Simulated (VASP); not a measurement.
# BeS (R3m) in VASP: single point with PBEsol

Aim: the single point of BeS with PBEsol.

Program: VASP 6.6.1. These are calculated values, not measurements. Logs are shortened: lines on timing, memory, paths and dates and some standing lists are left out, and cuts for length are marked.

## (1) The cell of the first run

It takes space group R3m (No. 160, trigonal). Conventional cell: a = 3.455 Å, b = 3.455 Å, c = 8.346 Å, α = 90.00°, β = 90.00°, γ = 120.00°. Within 2.8 Å of Be (site symmetry 3m) lie 4 S at 2.09 to 2.11 Å. S (site symmetry 3m) has 4 Be at 2.09 to 2.11 Å within 2.8 Å.

## (2) Single point, PBEsol

INCAR reads:

```
ALGO     = Normal         # electronic algorithm
EDIFF    = 1E-6           # SCF threshold, eV
ENCUT    = 600            # plane-wave cutoff, eV
GGA      = PS             # functional
GGA_COMPAT= F            
ISIF     = 2              # what is computed and relaxed
ISMEAR   = 0              # smearing method
LASPH    = T              # aspherical terms in the spheres
LCHARG   = F              # write CHGCAR
LREAL    = F              # projectors in reciprocal space
LWAVE    = F              # write WAVECAR
NBANDS   = 11             # bands
NELM     = 120            # most SCF steps
PREC     = Accurate       # precision mode
SIGMA    = 0.01           # smearing width, eV
```

KPOINTS reads:

```
k-points
0
Gamma
  9 9 9
```

POSCAR reads:

```
BeS
1.0
   -0.0225586397      2.4204956095      2.4204956095
    2.4204956095     -0.0225586397      2.4204956095
    2.4204956095      2.4204956095     -0.0225586397
Be S
1 1
Direct
   -0.0005082522     -0.0005082522     -0.0005082522
    0.2505082522      0.2505082522      0.2505082522
```

Potentials or basis: VASP PAW PBE potentials, release 64 (Be, S).

The run is started by

```
cat potpaw_PBE.64/Be/POTCAR potpaw_PBE.64/S/POTCAR > POTCAR
mpirun -np 1 vasp_std > vasp.out
```

OUTCAR:

```text
EDIFF = 1E-6
   ENCUT = 600
   GGA = PS
   ISIF = 2
   ISMEAR = 0
   LASPH = T
   LREAL = F
   NELM = 120
   PREC = Accurate

 ion  position               nearest neighbor table
   1  0.999  0.999  0.999-   2 2.09   2 2.11   2 2.11   2 2.11
   2  0.251  0.251  0.251-   1 2.09   1 2.11   1 2.11   1 2.11

  LATTYP: Found a trigonal (rhomboedric) cell.
 ALAT       =     3.4231720499
 COS(alpha) =     0.4906588476

  Lattice vectors:

 A1 = (  -0.0225586397,   2.4204956095,   2.4204956095)
 A2 = (   2.4204956095,  -0.0225586397,   2.4204956095)
 A3 = (   2.4204956095,   2.4204956095,  -0.0225586397)

Analysis of symmetry for initial positions (statically):
=====================================================================
 Subroutine PRICEL returns:
 Original cell was already a primitive cell.

 Routine SETGRP: Setting up the symmetry group for a
 trigonal (rhombohedral) supercell.

 Subroutine GETGRP returns: Found  6 space group operations
 (whereof  6 operations were pure point group operations)
 out of a pool of 12 trial point group operations.

The static configuration has the point symmetry C_3v.

Analysis of symmetry for dynamics (positions and initial velocities):
=====================================================================
 Subroutine PRICEL returns:
 Original cell was already a primitive cell.

 Routine SETGRP: Setting up the symmetry group for a
 trigonal (rhombohedral) supercell.

 Subroutine GETGRP returns: Found  6 space group operations
 (whereof  6 operations were pure point group operations)
 out of a pool of 12 trial point group operations.

The dynamic configuration has the point symmetry C_3v.

 Subroutine INISYM returns: Found  6 space group operations
 (whereof  6 operations are pure point group operations),
 and found     1 'primitive' translations

----------------------------------------------------------------------------------------

                                     Primitive cell

  volume of cell :      28.7589

  direct lattice vectors                    reciprocal lattice vectors
    -0.022558640  2.420495610  2.420495610    -0.203703676  0.205620022  0.205620022
     2.420495610 -0.022558640  2.420495610     0.205620022 -0.203703676  0.205620022
     2.420495610  2.420495610 -0.022558640     0.205620022  0.205620022 -0.203703676

  length of vectors
     3.423172050  3.423172050  3.423172050     0.355041370  0.355041370  0.355041370
[... 87 lines left out ...]
   ISIF   =      2    stress and relaxation
   ISYM   =      2    0-nonsym 1-usesym 2-fastsym
   POTIM  = 0.5000    time-step for ionic-motion
   TEBEG  =    0.0;   TEEND  =   0.0 temperature during run
   PSTRESS=    0.0 pullay stress
   NELECT =       8.0000    total number of electrons
   NUPDOWN=      -1.0000    fix difference up-down
   EMIN   =  10.00;   EMAX   =-10.00  energy-range for DOS
   EFERMI =   0.00;   METHOD = LEGACY
   ISMEAR =     0;   SIGMA  =   0.01  broadening in eV -4-tet -1-fermi 0-gaus
   EFERMI_NEDOS =   21; number of points for ismear=-14 and -15
   IALGO  =     38    algorithm
   IMIX   =      4    mixing-type and parameters
     AMIX     =   0.40;   BMIX     =  1.00
     AMIX_MAG =   1.60;   BMIX_MAG =  1.00
  volume/ion in A,a.u.               =      14.38        97.04
  Fermi-wavevector in a.u.,A,eV,Ry     =   1.068680  2.019511 15.538886  1.142076
  Thomas-Fermi vector in A             =   2.204335
   LORBIT       =      0    0 simple, 1 ext, 2 COOP (PROOUT), +10 PAW based schemes
   GGA     = PS    functional components
   LHFCALC =     F    Hartree Fock is set to
   AEXX    =    0.0000 exact exchange contribution
   IVDW    =     0    specifies the selected vdW correction
   LEPSILON=     F    determine dielectric tensor
   LRPA    =     F    only Hartree local field effects (RPA)
 non-spin polarized calculation
 Gauss-broadening in eV      SIGMA  =   0.01
  energy-cutoff  :      600.00
  volume of cell :       28.76
 maximum number of plane-waves:       975
   NGX = 13   NGY = 13   NGZ = 13

 number of electron       7.9999999 magnetization

 Free energy of the ion-electron system (eV)
  ---------------------------------------------------
  ext. energy  EPLUGINS =         0.00000000
  ---------------------------------------------------
  free energy    TOTEN  =       -10.56107958 eV

  energy without entropy =      -10.56107958  energy(sigma->0) =      -10.56107958

 E-fermi :   4.2498     XC(G=0):  -9.8674

 val. band max:        4.1262919567   @ k =   0.0000   0.0000   0.0000
 cond. band min:       7.0990775301   @ k =   0.4444   0.4444  -0.0000
 fundamental gap:      2.9727855734
 Fermi energy:         4.2498101166

 k-point     1 :       0.0000    0.0000    0.0000
  band No.  band energies     occupation
      1      -9.6031      2.00000
      2       4.0250      2.00000
      3       4.0250      2.00000
      4       4.1263      2.00000
      5       9.5907      0.00000
      6       9.6120      0.00000
      7       9.6120      0.00000
      8       9.9012      0.00000
      9      16.8375      0.00000
     10      16.8375      0.00000
     11      18.6726      0.00000
[... 309 lines left out ...]
 k-point    24 :       0.4444    0.4444   -0.0000
  band No.  band energies     occupation
      1      -7.5462      2.00000
      2      -0.8215      2.00000
      3       1.4093      2.00000
      4       1.5290      2.00000
      5       7.0991      0.00000
      6       8.9497      0.00000
      7      16.2868      0.00000
      8      16.3322      0.00000
      9      18.9393      0.00000
     10      20.2197      0.00000
     11      21.2970      0.00000

 [... further k-points ...]

------------------------ aborting loop because EDIFF is reached ----------------------------------------

  FORCE on cell =-STRESS in cart. coord.  units (eV):
  Direction    XX          YY          ZZ          XY          YZ          ZX
  --------------------------------------------------------------------------------------
  -------------------------------------------------------------------------------------
  Total       -0.2325791     -0.2325791     -0.2325791      0.1356597      0.1356597      0.1356597
  in kB      -12.9571417    -12.9571417    -12.9571417      7.5576986      7.5576986      7.5576986
  external PRESSURE =     -12.9571417 kB  Pullay stress =       0.0000000 kB

 VOLUME and BASIS-vectors are now :
 -----------------------------------------------------------------------------
  energy-cutoff  :      600.00
  volume of cell :       28.76
      direct lattice vectors                 reciprocal lattice vectors
    -0.022558640  2.420495610  2.420495610    -0.203703676  0.205620022  0.205620022
     2.420495610 -0.022558640  2.420495610     0.205620022 -0.203703676  0.205620022
     2.420495610  2.420495610 -0.022558640     0.205620022  0.205620022 -0.203703676

 POSITION                                       TOTAL-FORCE (eV/Angst)
 -----------------------------------------------------------------------------------
      4.81598      4.81598      4.81598        -0.002237     -0.002237     -0.002237
      1.20706      1.20706      1.20706         0.002237      0.002237      0.002237
 -----------------------------------------------------------------------------------
    total drift:                                0.000019      0.000019      0.000019

  FREE ENERGIE OF THE ION-ELECTRON SYSTEM (eV)
  ---------------------------------------------------
  free  energy   TOTEN  =       -10.5610795827 eV

  energy  without entropy=      -10.5610795827  energy(sigma->0) =      -10.56107958
```

OSZICAR:

```text
N       E                     dE             d eps       ncg     rms          rms(c)
DAV:   1     0.222575452833E+02    0.22258E+02   -0.42959E+03  1870   0.705E+02
DAV:   2    -0.936109533281E+01   -0.31619E+02   -0.30509E+02  2429   0.125E+02
DAV:   3    -0.107346643436E+02   -0.13736E+01   -0.13708E+01  2451   0.257E+01
DAV:   4    -0.107430418966E+02   -0.83776E-02   -0.83757E-02  2287   0.231E+00
DAV:   5    -0.107431123722E+02   -0.70476E-04   -0.70475E-04  2483   0.213E-01    0.527E+00
DAV:   6    -0.106072882948E+02    0.13582E+00   -0.11103E-01  2182   0.153E+00    0.348E+00
DAV:   7    -0.105607732710E+02    0.46515E-01   -0.10621E-01  2295   0.162E+00    0.810E-01
DAV:   8    -0.105610219807E+02   -0.24871E-03   -0.55831E-03  2418   0.399E-01    0.137E-01
DAV:   9    -0.105610658366E+02   -0.43856E-04   -0.33186E-04  2282   0.119E-01    0.381E-02
DAV:  10    -0.105610757900E+02   -0.99534E-05   -0.32625E-05  2510   0.292E-02    0.997E-03
DAV:  11    -0.105610794372E+02   -0.36472E-05   -0.70492E-06  2201   0.152E-02    0.589E-03
DAV:  12    -0.105610795827E+02   -0.14548E-06   -0.15541E-07  1335   0.296E-03
   1 F= -.10561080E+02 E0= -.10561080E+02  d E =-.426124E-71
```

Wall time 46 s (1 thread of AMD EPYC 7R43 (Zen 3), shared host); peak memory 0.13 GiB.

Results:

* Free energy: -10.5611 eV
* Pressure: -1.3 GPa
* Largest force: 0.004 eV/Å
* Band gap on the k mesh: 2.97 eV (least direct gap 5.46 eV)

Forces on the atoms (eV/Å):
```
Be  -0.002 -0.002 -0.002
S    0.002  0.002  0.002
```

Stress tensor (GPa, compression positive):
```
-1.30  0.76  0.76
 0.76 -1.30  0.76
 0.76  0.76 -1.30
```

Caveat: the PAW data sets were made with another functional, which shifts forces and pressure a little; an odd mesh through Γ misses points on the zone boundary, where band edges can lie.
